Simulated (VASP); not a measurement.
# B6N (R-3) in VASP: single point with PBE

Aim: the single point of B6N with PBE.

All numbers are computed with VASP 6.6.1; they aren't measurements. Logs are shortened: lines on timing, memory, paths and dates and some standing lists are left out, and cuts for length are marked.

## (1) The cell of the first run

The typed cell holds 7 atoms: a = 4.146 Å, b = 4.146 Å, c = 4.146 Å, α = 62.31°, β = 62.31°, γ = 62.31°.

The cell was generated, and may not be a known phase.

## (2) Single point, PBE

File INCAR:

```
ALGO = Normal
EDIFF = 1E-6
ENCUT = 600
GGA = PE
GGA_COMPAT = False
ISIF = 2
ISMEAR = 0
LASPH = True
LCHARG = True
LELF = True
LREAL = False
LVHAR = True
LWAVE = False
NBANDS = 20
NELM = 120
PREC = Accurate
SIGMA = 0.2
```

File KPOINTS:

```
k-points
0
Gamma
  5 5 5
```

File POSCAR:

```
B6N
1.0
    2.1446500605      1.2382142883      3.3246530895
   -2.1446500605      1.2382142883      3.3246530895
    0.0000000000     -2.4764285810      3.3246530879
B N
6 1
Direct
    0.4830796730     -0.1159348292      0.8844087522
    0.8844087522      0.4830796730     -0.1159348292
   -0.1159348292      0.8844087522      0.4830796730
    0.5169203270      1.1159348292      0.1155912478
    0.1155912478      0.5169203270      1.1159348292
    1.1159348292      0.1155912478      0.5169203270
    0.0000000000      0.0000000000      0.0000000000
```

Potentials or basis: VASP PAW PBE potentials, release 64 (B, N).

Command:

```sh
> cat potpaw_PBE.64/B/POTCAR potpaw_PBE.64/N/POTCAR > POTCAR
> mpirun -np 1 vasp_std > vasp.out
```

OUTCAR:

```text
EDIFF = 1E-6
   ENCUT = 600
   GGA = PE
   ISIF = 2
   ISMEAR = 0
   LASPH = True
   LREAL = False
   NELM = 120
   PREC = Accurate

 ion  position               nearest neighbor table
   1  0.483  0.884  0.884-   7 1.70   2 1.72   3 1.72   4 1.72
   2  0.884  0.483  0.884-   7 1.70   1 1.72   3 1.72   5 1.72
   3  0.884  0.884  0.483-   7 1.70   2 1.72   1 1.72   6 1.72
   4  0.517  0.116  0.116-   7 1.70   5 1.72   6 1.72   1 1.72
   5  0.116  0.517  0.116-   7 1.70   4 1.72   6 1.72   2 1.72
   6  0.116  0.116  0.517-   7 1.70   5 1.72   4 1.72   3 1.72
   7  0.000  0.000  0.000-   1 1.70   4 1.70   2 1.70   5 1.70   3 1.70   6 1.70

  LATTYP: Found a trigonal (rhomboedric) cell.
 ALAT       =     4.1456020879
 COS(alpha) =     0.4647364808

  Lattice vectors:

 A1 = (   2.1446500605,   1.2382142883,   3.3246530895)
 A2 = (  -2.1446500605,   1.2382142883,   3.3246530895)
 A3 = (   0.0000000000,  -2.4764285810,   3.3246530879)

Analysis of symmetry for initial positions (statically):
=====================================================================
 Subroutine PRICEL returns:
 Original cell was already a primitive cell.

 Routine SETGRP: Setting up the symmetry group for a
 trigonal (rhombohedral) supercell.

 Subroutine GETGRP returns: Found  6 space group operations
 (whereof  6 operations were pure point group operations)
 out of a pool of 12 trial point group operations.

The static configuration has the point symmetry S_6 .

Analysis of symmetry for dynamics (positions and initial velocities):
=====================================================================
 Subroutine PRICEL returns:
 Original cell was already a primitive cell.

 Routine SETGRP: Setting up the symmetry group for a
 trigonal (rhombohedral) supercell.

 Subroutine GETGRP returns: Found  6 space group operations
 (whereof  6 operations were pure point group operations)
 out of a pool of 12 trial point group operations.

The dynamic configuration has the point symmetry S_6 .

 Subroutine INISYM returns: Found  6 space group operations
 (whereof  6 operations are pure point group operations),
 and found     1 'primitive' translations

----------------------------------------------------------------------------------------

                                     Primitive cell

  volume of cell :      52.9724

  direct lattice vectors                    reciprocal lattice vectors
     2.144650061  1.238214288  3.324653089     0.233138268  0.134602442  0.100261087
    -2.144650061  1.238214288  3.324653089    -0.233138268  0.134602442  0.100261087
     0.000000000 -2.476428581  3.324653088     0.000000000 -0.269204883  0.100261087

  length of vectors
     4.145602088  4.145602088  4.145602088     0.287269133  0.287269133  0.287269133

  position of ions in fractional coordinates (direct lattice)
     0.483079673  0.884065171  0.884408752
     0.884408752  0.483079673  0.884065171
     0.884065171  0.884408752  0.483079673
     0.516920327  0.115934829  0.115591248
     0.115591248  0.516920327  0.115934829
     0.115934829  0.115591248  0.516920327
     0.000000000  0.000000000  0.000000000

  ion indices of the primitive-cell ions
   primitive index   ion index
                 1           1
                 2           2
                 3           3
                 4           4
                 5           5
                 6           6
                 7           7

----------------------------------------------------------------------------------------

 KPOINTS: k-points

Automatic generation of k-mesh.
 Grid dimensions read from file:
 generate k-points for:    5    5    5

 Generating k-lattice:

  Cartesian coordinates                     Fractional coordinates (reciprocal lattice)
     0.046627654  0.026920488  0.020052217     0.200000000  0.000000000  0.000000000
    -0.046627654  0.026920488  0.020052217     0.000000000  0.200000000  0.000000000
     0.000000000 -0.053840977  0.020052217     0.000000000  0.000000000  0.200000000

  Length of vectors
     0.057453827  0.057453827  0.057453827

  Shift w.r.t. Gamma in fractional coordinates (k-lattice)
     0.000000000  0.000000000  0.000000000

 Subroutine IBZKPT returns following result:
 ===========================================

 Found     23 irreducible k-points:

 Following reciprocal coordinates:
            Coordinates               Weight
  0.000000  0.000000  0.000000      1.000000
  0.200000  0.000000  0.000000      6.000000
  0.400000 -0.000000  0.000000      6.000000
  0.200000  0.200000  0.000000      6.000000
  0.400000  0.200000  0.000000      6.000000
 -0.400000  0.000000 -0.200000      6.000000
[... 15 lines left out ...]
  0.400000  0.400000  0.400000      2.000000
 -0.400000  0.400000  0.400000      6.000000
   k-points           NKPTS =     23   k-points in BZ     NKDIM =     23   number of bands    NBANDS=     20
   number of dos      NEDOS =    301   number of ions     NIONS =      7
   total plane-waves  NPLWV =  46656
   dimension x,y,z NGX =    36 NGY =   36 NGZ =   36
   dimension x,y,z NGXF=    72 NGYF=   72 NGZF=   72
   ions per type =               6   1
   NGX,Y,Z   is equivalent  to a cutoff of  14.44, 14.44, 14.44 a.u.
   NGXF,Y,Z  is equivalent  to a cutoff of  28.87, 28.87, 28.87 a.u.
 SYSTEM =  unknown system
   PREC   = accura    normal or accurate (medium, high low for compatibility)
   ISTART =      0    job   : 0-new  1-cont  2-samecut
   ICHARG =      2    charge: 1-file 2-atom 10-const
   ISPIN  =      1    spin polarized calculation?
   LNONCOLLINEAR =      F non collinear calculations
   LSORBIT =      F    spin-orbit coupling
   LASPH  =      T    aspherical Exc in radial PAW
   ENCUT  =  600.0 eV  44.10 Ry    6.64 a.u.   8.28  8.28  8.28*2*pi/ulx,y,z
   NELM   =    120;   NELMIN=  2; NELMDL= -5     # of ELM steps
   EDIFF  = 0.1E-05   stopping-criterion for ELM
   LREAL  =      F    real-space projection
[... 7 lines left out ...]
   TEBEG  =    0.0;   TEEND  =   0.0 temperature during run
   PSTRESS=    0.0 pullay stress
   NELECT =      23.0000    total number of electrons
   NUPDOWN=      -1.0000    fix difference up-down
   EMIN   =  10.00;   EMAX   =-10.00  energy-range for DOS
   EFERMI =   0.00;   METHOD = LEGACY
   ISMEAR =     0;   SIGMA  =   0.20  broadening in eV -4-tet -1-fermi 0-gaus
   EFERMI_NEDOS =   21; number of points for ismear=-14 and -15
   IALGO  =     38    algorithm
   IMIX   =      4    mixing-type and parameters
     AMIX     =   0.40;   BMIX     =  1.00
     AMIX_MAG =   1.60;   BMIX_MAG =  1.00
  volume/ion in A,a.u.               =       7.57        51.07
  Fermi-wavevector in a.u.,A,eV,Ry     =   1.239655  2.342608 20.908678  1.536744
  Thomas-Fermi vector in A             =   2.374129
   LORBIT       =      0    0 simple, 1 ext, 2 COOP (PROOUT), +10 PAW based schemes
   GGA     = PE    functional components
   LHFCALC =     F    Hartree Fock is set to
   AEXX    =    0.0000 exact exchange contribution
   IVDW    =     0    specifies the selected vdW correction
   LEPSILON=     F    determine dielectric tensor
   LRPA    =     F    only Hartree local field effects (RPA)
 non-spin polarized calculation
 Gauss-broadening in eV      SIGMA  =   0.20
  energy-cutoff  :      600.00
  volume of cell :       52.97
 maximum number of plane-waves:      1783
 NGX is ok and might be reduce to    36

 number of electron      23.0000000 magnetization

 Free energy of the ion-electron system (eV)
  ---------------------------------------------------
  ext. energy  EPLUGINS =         0.00000000
  ---------------------------------------------------
  free energy    TOTEN  =       -42.30906491 eV

  energy without entropy =      -42.29989695  energy(sigma->0) =      -42.30448093

 E-fermi :   6.4241     XC(G=0): -11.5055

 val. band max:        6.2894070402   @ k =   0.4000   0.4000   0.4000
 cond. band min:       6.6591181320   @ k =   0.4000   0.2000   0.2000
 fundamental gap:      0.3697110918
 Fermi energy:         6.4241058309

 k-point     1 :       0.0000    0.0000    0.0000
  band No.  band energies     occupation
      1     -13.5930      2.00000
      2      -5.4105      2.00000
      3      -3.4700      2.00000
      4      -3.4700      2.00000
      5      -3.1542      2.00000
      6      -0.6245      2.00000
[... 12 lines left out ...]
     19      14.0417      0.00000
     20      14.1768      0.00000

 k-point     2 :       0.2000    0.0000    0.0000
  band No.  band energies     occupation
      1     -13.4659      2.00000
      2      -5.9539      2.00000
      3      -3.8043      2.00000
      4      -3.5727      2.00000
      5      -3.2107      2.00000
      6      -0.9000      2.00000
[... 12 lines left out ...]
     19      13.7864      0.00000
     20      15.2045      0.00000

 k-point     3 :       0.4000   -0.0000    0.0000
  band No.  band energies     occupation
      1     -13.2367      2.00000
      2      -6.7518      2.00000
      3      -4.3555      2.00000
      4      -3.7107      2.00000
      5      -3.2031      2.00000
      6      -0.6070      2.00000
[... 12 lines left out ...]
     19      14.3870      0.00000
     20      15.6860      0.00000

 k-point     4 :       0.2000    0.2000    0.0000
  band No.  band energies     occupation
      1     -13.4196      2.00000
      2      -6.0584      2.00000
      3      -3.8869      2.00000
      4      -3.6798      2.00000
      5      -3.1121      2.00000
      6      -1.4332      2.00000
[... 12 lines left out ...]
     19      13.6746      0.00000
     20      14.3218      0.00000

 k-point     5 :       0.4000    0.2000    0.0000
  band No.  band energies     occupation
      1     -13.2201      2.00000
      2      -6.5500      2.00000
      3      -4.8358      2.00000
      4      -3.7142      2.00000
      5      -2.9774      2.00000
      6      -1.0844      2.00000
[... 12 lines left out ...]
     19      13.7787      0.00000
     20      14.3758      0.00000

 k-point     6 :      -0.4000    0.0000   -0.2000
  band No.  band energies     occupation
      1     -13.2201      2.00000
      2      -6.5500      2.00000
      3      -4.8357      2.00000
      4      -3.7146      2.00000
      5      -2.9770      2.00000
      6      -1.0840      2.00000
[... 12 lines left out ...]
     19      13.7736      0.00000
     20      14.3735      0.00000

 k-point     7 :      -0.4000    0.2000   -0.0000
  band No.  band energies     occupation
      1     -13.1408      2.00000
      2      -6.6087      2.00000
      3      -5.4858      2.00000
      4      -3.5900      2.00000
      5      -2.8655      2.00000
      6      -0.7400      2.00000
[... 12 lines left out ...]
     19      14.9154      0.00000
     20      15.3977      0.00000
[... 254 lines left out ...]
 k-point    19 :      -0.2000    0.4000    0.2000
  band No.  band energies     occupation
      1     -13.0916      2.00000
      2      -6.3981      2.00000
      3      -5.7566      2.00000
      4      -4.2987      2.00000
      5      -2.2179      2.00000
      6      -0.9768      2.00000
[... 12 lines left out ...]
     19      13.9216      0.00000
     20      15.5491      0.00000

 k-point    20 :       0.2000   -0.2000   -0.4000
  band No.  band energies     occupation
      1     -13.0916      2.00000
      2      -6.3981      2.00000
      3      -5.7567      2.00000
      4      -4.2986      2.00000
      5      -2.2184      2.00000
      6      -0.9759      2.00000
[... 12 lines left out ...]
     19      13.9197      0.00000
     20      15.5385      0.00000

 k-point    21 :      -0.4000   -0.4000    0.2000
  band No.  band energies     occupation
      1     -13.0513      2.00000
      2      -6.6009      2.00000
      3      -5.4630      2.00000
      4      -4.3284      2.00000
      5      -2.7997      2.00000
      6      -0.8117      2.00000
[... 12 lines left out ...]
     19      14.8640      0.00000
     20      15.0032      0.00000

 k-point    22 :       0.4000    0.4000    0.4000
  band No.  band energies     occupation
      1     -13.2001      2.00000
      2      -6.6791      2.00000
      3      -4.3753      2.00000
      4      -3.6562      2.00000
      5      -3.6562      2.00000
      6      -0.5092      2.00000
[... 12 lines left out ...]
     19      14.1587      0.00000
     20      15.8123      0.00000

 k-point    23 :      -0.4000    0.4000    0.4000
  band No.  band energies     occupation
      1     -13.1096      2.00000
      2      -6.5419      2.00000
      3      -5.5040      2.00000
      4      -3.8840      2.00000
      5      -2.8583      2.00000
      6      -0.8391      2.00000
[... 12 lines left out ...]
     19      13.6693      0.00000
     20      15.2274      0.00000

------------------------ aborting loop because EDIFF is reached ----------------------------------------

  FORCE on cell =-STRESS in cart. coord.  units (eV):
  Direction    XX          YY          ZZ          XY          YZ          ZX
  --------------------------------------------------------------------------------------
  -------------------------------------------------------------------------------------
  Total       -0.0418606     -0.0418606     -0.2644922     -0.0000000      0.0000000      0.0000000
  in kB       -1.2660935     -1.2660935     -7.9996989     -0.0000000      0.0000000      0.0000000
  external PRESSURE =      -3.5106286 kB  Pullay stress =       0.0000000 kB

 VOLUME and BASIS-vectors are now :
 -----------------------------------------------------------------------------
  energy-cutoff  :      600.00
  volume of cell :       52.97
      direct lattice vectors                 reciprocal lattice vectors
     2.144650061  1.238214288  3.324653089     0.233138268  0.134602442  0.100261087
    -2.144650061  1.238214288  3.324653089    -0.233138268  0.134602442  0.100261087
     0.000000000 -2.476428581  3.324653088     0.000000000 -0.269204883  0.100261087

 POSITION                                       TOTAL-FORCE (eV/Angst)
 -----------------------------------------------------------------------------------
     -0.85997     -0.49736      7.48563         0.002647      0.003232      0.029227
      0.86071     -0.49608      7.48563        -0.004123      0.000676      0.029227
     -0.00074      0.99344      7.48563         0.001476     -0.003908      0.029227
      0.85997      0.49736      2.48832        -0.002647     -0.003232     -0.029227
     -0.86071      0.49608      2.48832         0.004123     -0.000676     -0.029227
      0.00074     -0.99344      2.48832        -0.001476      0.003908     -0.029227
      0.00000      0.00000      0.00000        -0.000000     -0.000000      0.000000
 -----------------------------------------------------------------------------------
    total drift:                               -0.000000     -0.000000      0.000000

  FREE ENERGIE OF THE ION-ELECTRON SYSTEM (eV)
  ---------------------------------------------------
  free  energy   TOTEN  =       -42.3090649106 eV

  energy  without entropy=      -42.2998969500  energy(sigma->0) =      -42.30448093
```

It took 48 s on 1 thread of Intel Xeon (Emerald Rapids), shared host; peak memory 0.2 GiB.

What came out:

```
Free energy            : -42.3091 eV
Pressure               : -0.4 GPa
Largest force          : 0.030 eV/Å
Band gap on the k mesh : zero (an odd number of electrons rules out a gap without spin polarisation)
```

Forces in eV/Å, atoms in the order of the input:
```
B    0.003  0.003  0.029
B   -0.004  0.001  0.029
B    0.001 -0.004  0.029
B   -0.003 -0.003 -0.029
B    0.004 -0.001 -0.029
B   -0.001  0.004 -0.029
N    0.000  0.000  0.000
```

Caveat: the k points lie up to 0.36 Å⁻¹ apart, too coarse for converged energies and pressures of a metal; an odd number of electrons without spin polarisation forces a metal; a magnetic or distorted state may lie lower.

The gap in the log of VASP goes by the Fermi energy; the results here count the filled bands.